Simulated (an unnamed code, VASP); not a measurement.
**RbCl in VASP and in the unnamed code**

INCAR

```
SYSTEM = RbCl
PREC     = Accurate       ! precision mode
ENCUT    = 500            ! plane-wave cutoff, eV
EDIFF    = 1E-6           ! SCF threshold, eV
ISMEAR   = -1             ! smearing method
SIGMA    = 0.05           ! smearing width, eV
LREAL    = .False.        ! projectors in reciprocal space
LASPH    = .True.         ! aspherical terms in the spheres
NELM     = 120            ! most SCF steps
ALGO     = Normal         ! electronic algorithm
ISIF     = 2              ! what is computed and relaxed
LWAVE    = .False.        ! write WAVECAR
LCHARG   = .False.        ! write CHGCAR
NBANDS   = 15             ! bands
GGA_COMPAT= .False.
```

KPOINTS

```
regular mesh
0
Gamma
  7 7 7
  0 0 0
```

The input POSCAR:

```
RbCl
1.0
    0.0000000000      3.2740000000      3.2740000000
    3.2740000000      0.0000000000      3.2740000000
    3.2740000000      3.2740000000      0.0000000000
Rb Cl
1 1
Direct
    0.0000000000      0.0000000000      0.0000000000
    0.5000000000      0.5000000000      0.5000000000
```

File input.yaml:

```yaml
crystal:
  lattice:
    - [0.0, 3.274, 3.274]
    - [3.274, 0.0, 3.274]
    - [3.274, 3.274, 0.0]
  atoms:
    - { symbol: Rb, position: [0.0, 0.0, 0.0] }
    - { symbol: Cl, position: [0.5, 0.5, 0.5] }
hamiltonian:
  xc: lda
  pseudopotentials: { kind: paw }
kpoints:
  mp_grid: { grid: [7, 7, 7] }
scf:
  occupations: { method: fermi_dirac, width: 0.05 }
output:
  forces: true
  stress: true
  eigenvalues: true
  write_density: true
  write_potential: true
  elf: true
  volumetric_format: npy
```

Alike in both runs: task single point; functional LDA; k mesh 7 × 7 × 7; occupations fermi-dirac, width 0.05 eV; no spin polarisation.

|  | VASP | unnamed code |
| --- | --- | --- |
| version | VASP 6.6.1 | unnamed code |
| potentials or method | VASP PAW LDA potentials, release 64 (Rb_sv, Cl) | unnamed-code PAW |
| plane-wave cutoff (eV) | 500 | 420 |
| valence electrons in the cell | 16 | 16 |

```csv
,VASP,unnamed code,unnamed code less VASP
gap on the k mesh at the Fermi level (eV),4.60,4.60,-0.007
least direct gap on the mesh (eV),4.60,4.60,-0.007
pressure (GPa),-1.4,-1.4,-0.01
```

LDA's correlation is that of Perdew and Zunger in VASP and of Perdew and Wang (1992) in the unnamed code.

Noted on the unnamed code's run: odd divisions of the mesh miss points on the zone boundary, where band edges often lie, so the gap on the mesh can be too wide.

Time and hardware:

- unnamed code: 1.1 s of wall time on 1 thread of an Intel Xeon at 2.3 GHz, started by `dft run input.yaml --threads 1 --pin off --max-ram 3584MiB --backend cpu --events-out ev --progress --plain --runs-dir out`.

Each run was timed once on a shared host, so it is rough. A time includes anything else that the run computed. The unnamed code was a development build.
